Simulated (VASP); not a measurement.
# ScTaN (P-3m1) in VASP: a series of runs, part 2 of 2

VASP 6.6.1. Earlier steps stand in the parts before.

## Step 3: Relaxation of cell and atoms, LDA

INCAR

```
PREC     = Accurate       # precision mode
ENCUT    = 700            # plane-wave cutoff, eV
EDIFF    = 1E-7           # SCF threshold, eV
ISMEAR   = -1             # smearing method
SIGMA    = 0.05           # smearing width, eV
LREAL    = F              # projectors in reciprocal space
LASPH    = T              # aspherical terms in the spheres
NELM     = 120            # most SCF steps
ALGO     = Normal         # electronic algorithm
ISIF     = 3              # what is computed and relaxed
LWAVE    = F              # write WAVECAR
LCHARG   = F              # write CHGCAR
GGA      = CA             # functional
IBRION   = 2              # ionic algorithm
NSW      = 60             # ionic steps
EDIFFG   = -0.01          # ionic threshold
GGA_COMPAT= F            
NELMIN   = 4
```

KPOINTS

```
regular mesh
0
Gamma
  10 10 3
```

POSCAR

```
ScTaN
1.0
    3.0850655424      0.0000000000      0.0000000000
   -1.5425327712      2.6717451321      0.0000000000
    0.0000000000      0.0000000000     10.3401360000
Ta Sc N
2 2 2
Direct
    0.3333333333      0.6666666667      0.2456310000
    0.6666666667      0.3333333333      0.7543690000
    0.0000000000      0.0000000000      0.0000000000
    0.0000000000      0.0000000000      0.5000000000
    0.3333333333      0.6666666667      0.6298410000
    0.6666666667      0.3333333333      0.3701590000
```

Potentials or basis: VASP PAW LDA potentials, release 64 (Ta_sv_GW, Sc_sv, N).

On the command line:

```
$ cat potpaw_LDA.64/Ta_sv_GW/POTCAR potpaw_LDA.64/Sc_sv/POTCAR potpaw_LDA.64/N/POTCAR > POTCAR
$ mpirun -np 1 vasp_std > vasp.out
```

OUTCAR:

```text
PREC = Accurate
   ENCUT = 700
   EDIFF = 1E-7
   ISMEAR = -1
   LREAL = F
   LASPH = T
   NELM = 120
   ISIF = 3
   GGA = CA
   IBRION = 2
   NSW = 60
   EDIFFG = -0.01
   NELMIN = 4

 ion  position               nearest neighbor table
   1  0.333  0.667  0.246-   6 2.20   6 2.20   6 2.20   3 3.10   3 3.10   3 3.10   4 3.18   4 3.18
                             4 3.18
   2  0.667  0.333  0.754-   5 2.20   5 2.20   5 2.20   3 3.10   3 3.10   3 3.10   4 3.18   4 3.18
                             4 3.18
   3  0.000  0.000  0.000-   1 3.10   2 3.10   2 3.10   1 3.10   2 3.10   1 3.10
   4  0.000  0.000  0.500-   5 2.23   6 2.23   6 2.23   5 2.23   6 2.23   5 2.23   1 3.18   2 3.18
                             1 3.18   2 3.18   2 3.18   1 3.18
   5  0.333  0.667  0.630-   2 2.20   2 2.20   2 2.20   4 2.23   4 2.23   4 2.23
   6  0.667  0.333  0.370-   1 2.20   1 2.20   1 2.20   4 2.23   4 2.23   4 2.23

  LATTYP: Found a hexagonal cell.
 ALAT       =     3.0850655424
 C/A-ratio  =     3.3516746591

  Lattice vectors:

 A1 = (   3.0850655424,   0.0000000000,   0.0000000000)
 A2 = (  -1.5425327712,   2.6717451321,   0.0000000000)
 A3 = (   0.0000000000,   0.0000000000,  10.3401360000)

Analysis of symmetry for initial positions (statically):
=====================================================================
 Subroutine PRICEL returns:
 Original cell was already a primitive cell.

 Routine SETGRP: Setting up the symmetry group for a
 hexagonal supercell.

 Subroutine GETGRP returns: Found 12 space group operations
 (whereof 12 operations were pure point group operations)
 out of a pool of 24 trial point group operations.

The static configuration has the point symmetry D_3d.

Analysis of symmetry for dynamics (positions and initial velocities):
=====================================================================
 Subroutine PRICEL returns:
 Original cell was already a primitive cell.

 Routine SETGRP: Setting up the symmetry group for a
 hexagonal supercell.

 Subroutine GETGRP returns: Found 12 space group operations
 (whereof 12 operations were pure point group operations)
 out of a pool of 24 trial point group operations.

The dynamic configuration has the point symmetry D_3d.

 Subroutine INISYM returns: Found 12 space group operations
 (whereof 12 operations are pure point group operations),
 and found     1 'primitive' translations

----------------------------------------------------------------------------------------

                                     Primitive cell

  volume of cell :      85.2287

  direct lattice vectors                    reciprocal lattice vectors
     3.085065542  0.000000000  0.000000000     0.324142222  0.187143599  0.000000000
    -1.542532771  2.671745132  0.000000000     0.000000000  0.374287198  0.000000000
     0.000000000  0.000000000 10.340136000     0.000000000  0.000000000  0.096710527

  length of vectors
     3.085065542  3.085065542 10.340136000     0.374287198  0.374287198  0.096710527

  position of ions in fractional coordinates (direct lattice)
     0.333333333  0.666666667  0.245631000
     0.666666667  0.333333333  0.754369000
     0.000000000  0.000000000  0.000000000
     0.000000000  0.000000000  0.500000000
     0.333333333  0.666666667  0.629841000
[... 76 lines left out ...]
   ISPIN  =      1    spin polarized calculation?
   LNONCOLLINEAR =      F non collinear calculations
   LSORBIT =      F    spin-orbit coupling
   LASPH  =      T    aspherical Exc in radial PAW
   ENCUT  =  700.0 eV  51.45 Ry    7.17 a.u.   6.66  6.66 22.31*2*pi/ulx,y,z
   NELM   =    120;   NELMIN=  4; NELMDL= -5     # of ELM steps
   EDIFF  = 0.1E-06   stopping-criterion for ELM
   LREAL  =      F    real-space projection
   EDIFFG = -.1E-01   stopping-criterion for IOM
   NSW    =     60    number of steps for IOM
   IBRION =      2    ionic relax: 0-MD 1-quasi-New 2-CG
   NFREE  =      1    steps in history (QN), initial steepest desc. (CG)
   ISIF   =      3    stress and relaxation
   ISYM   =      2    0-nonsym 1-usesym 2-fastsym
   POTIM  = 0.5000    time-step for ionic-motion
   TEBEG  =    0.0;   TEEND  =   0.0 temperature during run
   PSTRESS=    0.0 pullay stress
   NELECT =      58.0000    total number of electrons
   NUPDOWN=      -1.0000    fix difference up-down
   EMIN   =  10.00;   EMAX   =-10.00  energy-range for DOS
   EFERMI =   0.00;   METHOD = LEGACY
   ISMEAR =    -1;   SIGMA  =   0.05  broadening in eV -4-tet -1-fermi 0-gaus
   EFERMI_NEDOS =   21; number of points for ismear=-14 and -15
   IALGO  =     38    algorithm
   IMIX   =      4    mixing-type and parameters
     AMIX     =   0.40;   BMIX     =  1.00
     AMIX_MAG =   1.60;   BMIX_MAG =  1.00
  volume/ion in A,a.u.               =      14.20        95.86
  Fermi-wavevector in a.u.,A,eV,Ry     =   1.439977  2.721162 28.212146  2.073534
  Thomas-Fermi vector in A             =   2.558773
   LORBIT       =      0    0 simple, 1 ext, 2 COOP (PROOUT), +10 PAW based schemes
   GGA     = CA    functional components
   LHFCALC =     F    Hartree Fock is set to
   AEXX    =    0.0000 exact exchange contribution
   IVDW    =     0    specifies the selected vdW correction
   LEPSILON=     F    determine dielectric tensor
   LRPA    =     F    only Hartree local field effects (RPA)
 conjugate gradient relaxation of ions
 non-spin polarized calculation
  energy-cutoff  :      700.00
  volume of cell :       85.23
 maximum number of plane-waves:      3626
 NGX is ok and might be reduce to    28

--------------------------------------- Ionic step        1  -------------------------------------------

 number of electron      57.9999996 magnetization

 Free energy of the ion-electron system (eV)
  ---------------------------------------------------
  ext. energy  EPLUGINS =         0.00000000
  ---------------------------------------------------
  free energy    TOTEN  =       -69.31908423 eV

  energy without entropy =      -69.29256514  energy(sigma->0) =      -69.30582468

------------------------ aborting loop because EDIFF is reached ----------------------------------------

  FORCE on cell =-STRESS in cart. coord.  units (eV):
  Direction    XX          YY          ZZ          XY          YZ          ZX
  --------------------------------------------------------------------------------------
  -------------------------------------------------------------------------------------
  Total       -5.6387661     -5.6387661     -5.9687278      0.0000000      0.0000000      0.0000000
  in kB     -106.0007635   -106.0007635   -112.2035715      0.0000000      0.0000000      0.0000000
  external PRESSURE =    -108.0683662 kB  Pullay stress =       0.0000000 kB
[... 101 lines left out ...]
  FREE ENERGIE OF THE ION-ELECTRON SYSTEM (eV)
  ---------------------------------------------------
  free  energy   TOTEN  =       -69.4747425908 eV

  energy  without entropy=      -69.4506080894  energy(sigma->0) =      -69.46267534

[... ionic steps 4 to 7 ...]

--------------------------------------- Ionic step        8  -------------------------------------------

 number of electron      58.0000003 magnetization

------------------------ aborting loop because EDIFF is reached ----------------------------------------
[... 75 lines left out ...]
--------------------------------------- Ionic step       10  -------------------------------------------

 number of electron      58.0000003 magnetization

 Free energy of the ion-electron system (eV)
  ---------------------------------------------------
  ext. energy  EPLUGINS =         0.00000000
  ---------------------------------------------------
  free energy    TOTEN  =       -69.47715770 eV

  energy without entropy =      -69.45331474  energy(sigma->0) =      -69.46523622

 E-fermi :   8.6088     XC(G=0): -12.7642

 val. band max:        8.5562770545   @ k =   0.3000   0.3000   0.3333
 cond. band min:       8.6120555465   @ k =   0.1000   0.1000   0.0000
 fundamental gap:      0.0557784920
 Fermi energy:         8.6087976722

 k-point     1 :       0.0000    0.0000    0.0000
  band No.  band energies     occupation
      1     -59.0210      2.00000
      2     -59.0210      2.00000
      3     -39.8171      2.00000
      4     -39.4644      2.00000
      5     -25.8648      2.00000
      6     -25.8453      2.00000
[... 877 lines left out ...]
     33      10.8629      0.00000
     34      11.9558      0.00000

 [... further k-points ...]

------------------------ aborting loop because EDIFF is reached ----------------------------------------

  FORCE on cell =-STRESS in cart. coord.  units (eV):
  Direction    XX          YY          ZZ          XY          YZ          ZX
  --------------------------------------------------------------------------------------
  -------------------------------------------------------------------------------------
  Total       -0.0197432     -0.0197432     -0.0460253     -0.0000000      0.0000000      0.0000000
  in kB       -0.3916735     -0.3916735     -0.9130705     -0.0000000      0.0000000      0.0000000
  external PRESSURE =      -0.5654725 kB  Pullay stress =       0.0000000 kB
[... 21 lines left out ...]
  FREE ENERGIE OF THE ION-ELECTRON SYSTEM (eV)
  ---------------------------------------------------
  free  energy   TOTEN  =       -69.4771577040 eV

  energy  without entropy=      -69.4533147385  energy(sigma->0) =      -69.46523622

 reached required accuracy - stopping structural energy minimisation
```

Wall time 16 min (1 thread of Intel Xeon 6975P-C (Granite Rapids), shared host); peak memory 0.36 GiB.

What came out:

| Item | Value |
| --- | --- |
| Free energy | -69.4772 eV |
| Relaxed volume | 13.46 Å³/atom |
| Relaxed cell | a = 3.033 Å, b = 3.033 Å, c = 10.135 Å, α = 90.00°, β = 90.00°, γ = 120.00° |
| Space group after relaxing (to 0.1 Å) | P-3m1 (No. 164) |
| Energy gained by relaxing | 26.3 meV/atom |
| Ionic steps | 10 |
| Pressure after relaxing | -0.1 GPa |
| Largest force after relaxing | 0.010 eV/Å |
| Band gap on the k mesh | zero (bands 29 and 30 overlap by 0.78 eV) |

Forces in eV/Å, atoms in the order of the input:
```
Ta   0.000  0.000 -0.010
Ta   0.000  0.000  0.010
Sc   0.000  0.000  0.000
Sc   0.000  0.000  0.000
N    0.000  0.000 -0.003
N    0.000  0.000  0.003
```

The path:
```
step  energy change (eV)  largest force (eV/Å)  pressure (GPa)  volume (Å³)
   1              0.0000                0.4809          -10.81        85.23
   2              0.3863                1.7280           25.41        73.95
   3             -0.1557                0.1560           -0.47        81.07
   4             -0.1558                0.1740           -0.17        80.97
   5             -0.1557                0.1887            0.07        80.88
   6             -0.1576                0.0485            0.18        80.72
   7             -0.1576                0.0593            0.18        80.70
   8             -0.1579                0.0394           -0.27        80.85
   9             -0.1579                0.0418           -0.22        80.83
  10             -0.1581                0.0097           -0.06        80.76
```

Final structure:
```cif
data_structure
_symmetry_space_group_name_H-M 'P 1'
_symmetry_Int_Tables_number 1
_cell_length_a 3.0334
_cell_length_b 3.0334
_cell_length_c 10.1350
_cell_angle_alpha 90.000
_cell_angle_beta 90.000
_cell_angle_gamma 120.000
_cell_volume 80.76
loop_
_atom_site_label
_atom_site_type_symbol
_atom_site_fract_x
_atom_site_fract_y
_atom_site_fract_z
_atom_site_occupancy
Ta1 Ta 0.33333 0.66667 0.24528 1
Ta2 Ta 0.66667 0.33333 0.75472 1
Sc1 Sc 0.00000 0.00000 0.00000 1
Sc2 Sc 0.00000 0.00000 0.50000 1
N1 N 0.33333 0.66667 0.63041 1
N2 N 0.66667 0.33333 0.36959 1
```

Levels at points of the mesh, in eV from the Fermi level:
```
           k point  band 27  band 28  band 29  band 30  band 31  band 32
(0.00, 0.00, 0.00)    -1.18     0.53     0.53     0.77     0.81     1.43
(0.50, 0.00, 0.00)    -1.25    -0.86    -0.29     0.35     0.70     2.04
```

Caveat: spin-orbit coupling is left out, which moves the levels of the heavy elements.

## Step 4: Single point, r2SCAN, non-collinear spin, zero start, spin-orbit coupling

POSCAR is that of step 3.

INCAR.step1

```
PREC = Accurate ; ENCUT = 520
ISMEAR = -1 ; SIGMA = 0.05
LREAL = F ; LASPH = T
NELM = 150 ; MAGMOM = 0 0 0 0 0 0 0 0 0 0 0 0 0 0 0 0 0 0
LSORBIT = T ; GGA_COMPAT = F
LMAXMIX = 4 ; NBANDS = 70
GGA = PE ; ALGO = Normal
EDIFF = 1E-4 ; LWAVE = T
LCHARG = F ; KPAR = 4
```

INCAR.step2

```
PREC = Accurate ; ENCUT = 520
EDIFF = 1E-6 ; ISMEAR = -1
SIGMA = 0.05 ; LREAL = F
LASPH = T ; NELM = 150
ALGO = Normal ; ISIF = 2
LWAVE = F ; LCHARG = F
MAGMOM = 0 0 0 0 0 0 0 0 0 0 0 0 0 0 0 0 0 0 ; LORBIT = 11
LSORBIT = T ; GGA_COMPAT = F
LORBMOM = T ; LMAXMIX = 4
METAGGA = R2SCAN ; LMIXTAU = T
NBANDS = 70 ; ISTART = 1
KPAR = 4
```

KPOINTS is that of step 3.

Potentials or basis: VASP PAW PBE potentials, release 64 (Ta_pv, Sc_sv, N).

On the command line:

```
$ cat potpaw_PBE.64/Ta_pv/POTCAR potpaw_PBE.64/Sc_sv/POTCAR potpaw_PBE.64/N/POTCAR > POTCAR
$ cp INCAR.step1 INCAR
$ mpirun -np 4 vasp_ncl > vasp.out
$ cp INCAR.step2 INCAR
$ mpirun -np 4 vasp_ncl > vasp.out
```

Wall time 21 min (4 MPI ranks of Oxide Virtual Turin-like, shared host); peak memory 0.69 GiB.

It converged, with:

```yaml
Free_energy: -146.5282 eV
Pressure: -1.4 GPa
Largest_force: 0.126 eV/Å
Net_moment: 0.00 μB per cell
Valence_electrons_inside_the_program's_atomic_spheres: Ta 8.81; Sc 9.51, 9.66; N 3.77
```

Forces in eV/Å, atoms in the order of the input:
```
Ta   0.000  0.000 -0.068
Ta   0.000  0.000  0.068
Sc   0.000  0.000  0.000
Sc   0.000  0.000  0.000
N    0.000  0.000 -0.126
N    0.000  0.000  0.126
```

Moments on the atoms (μB; x, y, z):
```
Ta  0.00 0.00 0.00
Ta  0.00 0.00 0.00
Sc  0.00 0.00 0.00
Sc  0.00 0.00 0.00
N   0.00 0.00 0.00
N   0.00 0.00 0.00
```

Caveat: the PAW data sets were made with another functional, which shifts forces and pressure a little.

## Step 5: Overview

| task | level | potentials or basis | spin | U | cell | cutoff (eV) | gap on the mesh (eV) | pressure (GPa) | largest force (eV/Å) |
| --- | --- | --- | --- | --- | --- | --- | --- | --- | --- |
| single point | r2SCAN+U | VASP PAW PBE potentials, release 64 (Ta_sv_GW, Sc_sv, N) | off | Sc d U = 8.0 eV, Ta d U = 8.0 eV | as given | 770 | none | 24.6 | 0.92 |
| relaxation of cell and atoms | LDA | VASP PAW LDA potentials, release 64 (Ta_sv_GW, Sc_sv, N) | off | - | relaxed | 700 | none | -0.1 | 0.01 |
| single point | r2SCAN | VASP PAW PBE potentials, release 64 (Ta_pv, Sc_sv, N) | non-collinear, zero start, SOC | - | as given | 520 | - | -1.4 | 0.13 |

Alike in all rows: k mesh 10 × 10 × 3; smearing fermi-dirac 0.05 eV.

Caveats: the PAW data sets were made with another functional, which shifts forces and pressure a little (at least some runs); spin-orbit coupling is left out, which moves the levels of the heavy elements (at least some runs); the cell stands under pressure (at least some runs); U without spin polarisation on a metal has little footing (at least some runs).

Absolute energies hang on the potentials; compare differences alone.

The gap in the log of VASP goes by the Fermi energy; the results here count the filled bands.